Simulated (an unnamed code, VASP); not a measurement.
## WC in VASP and in the unnamed code

Contents of POSCAR:

```
WC
1.0
    0.0000000000      2.1926840000      2.1926840000
    2.1926840000      0.0000000000      2.1926840000
    2.1926840000      2.1926840000      0.0000000000
W C
1 1
Direct
    0.0000000000      0.0000000000      0.0000000000
    0.4315906898      0.4315906898      0.4716639359
```

Contents of INCAR.step1:

```
ALGO     = Normal         # electronic algorithm
EDIFF    = 1E-4           # SCF threshold, eV
ENCUT    = 520            # plane-wave cutoff, eV
GGA      = PE             # functional
ISMEAR   = 0              # smearing method
LASPH    = T              # aspherical terms in the spheres
LCHARG   = F              # write CHGCAR
LREAL    = F              # projectors in reciprocal space
LWAVE    = T              # write WAVECAR
NBANDS   = 16             # bands
NELM     = 80             # most SCF steps
PREC     = Accurate       # precision mode
SIGMA    = 0.15           # smearing width, eV
```

File INCAR.step2:

```
ALGO     = Normal         # electronic algorithm
EDIFF    = 1E-6           # SCF threshold, eV
ENCUT    = 520            # plane-wave cutoff, eV
ISIF     = 2              # what is computed and relaxed
ISMEAR   = 0              # smearing method
ISTART   = 1            
LASPH    = T              # aspherical terms in the spheres
LCHARG   = F              # write CHGCAR
LMIXTAU  = T            
LREAL    = F              # projectors in reciprocal space
LWAVE    = F              # write WAVECAR
METAGGA  = R2SCAN         # meta-GGA
NBANDS   = 16             # bands
NELM     = 80             # most SCF steps
PREC     = Accurate       # precision mode
SIGMA    = 0.15           # smearing width, eV
```

KPOINTS

```
k-points
0
Gamma
  18 18 18
```

Input for the unnamed code:

```yaml
crystal:
  lattice:
    - [0.0, 2.192684, 2.192684]
    - [2.192684, 0.0, 2.192684]
    - [2.192684, 2.192684, 0.0]
  atoms:
    - { symbol: W, position: [0.0, 0.0, 0.0] }
    - { symbol: C, position: [0.4315906898, 0.4315906898, 0.4716639359] }
basis:
  ecutwfc: 500
kpoints:
  mp_grid: { grid: [18, 18, 18] }
hamiltonian:
  xc: r2scan
scf:
  occupations: { method: gaussian, width: 0.15 }
output:
  forces: true
  stress: true
  eigenvalues: true
```

Alike in both runs: task single point; functional r2SCAN; k mesh 18 × 18 × 18; occupations gaussian, width 0.15 eV; no spin polarisation.

|  | VASP | unnamed code |
| --- | --- | --- |
| version | VASP 6.6.1 | unnamed code |
| potentials or method | VASP PAW PBE potentials, release 64 (W_sv, C) | scalar-relativistic, plane waves, PAW |
| plane-wave cutoff (eV) | 520 | 500 |
| valence electrons in the cell | 18 | 18 |

The unnamed code gave:

```
gap on the k mesh at the Fermi level (eV)                     : none
pressure (GPa)                                                : 21.2
traceless stress, the component that is largest in VASP (GPa) : 14.89
rms of the force components (eV/Å)                            : 2.101
```

Estimate VASP's values.

gap on the k mesh at the Fermi level (eV): none; pressure (GPa): 23.3; traceless stress, the component that is largest in VASP (GPa): 15.17; rms of the force components (eV/Å): 2.131.

VASP's potentials were made for PBE, not for r2SCAN. Atom by atom the forces differ by 0.031 eV/Å (rms over components). A gap of «none» marks a metal or a gap that the smearing closes. The functional is the same, so the differences come from potentials, cutoffs and numerics.

Spin-orbit coupling is off throughout.

Cost of the runs:

|  | VASP | unnamed code |
| --- | --- | --- |
| wall time | not given | 50 s |
| run on | 1 core | 1 thread |
| processor | Intel Xeon 8259CL | AMD EPYC 7R43 (Zen 3) |
| launch command | `mpirun -np 1 vasp_std > vasp.out` | `dft run input.yaml --threads 1 --pin off --max-ram 2560MiB --backend cpu --events-out ev --progress --plain --runs-dir out` |

Each run was timed once on a host shared with other jobs, which can slow it. A time includes anything else that the run computed. The unnamed code was a development build. These times show the scale of the cost.
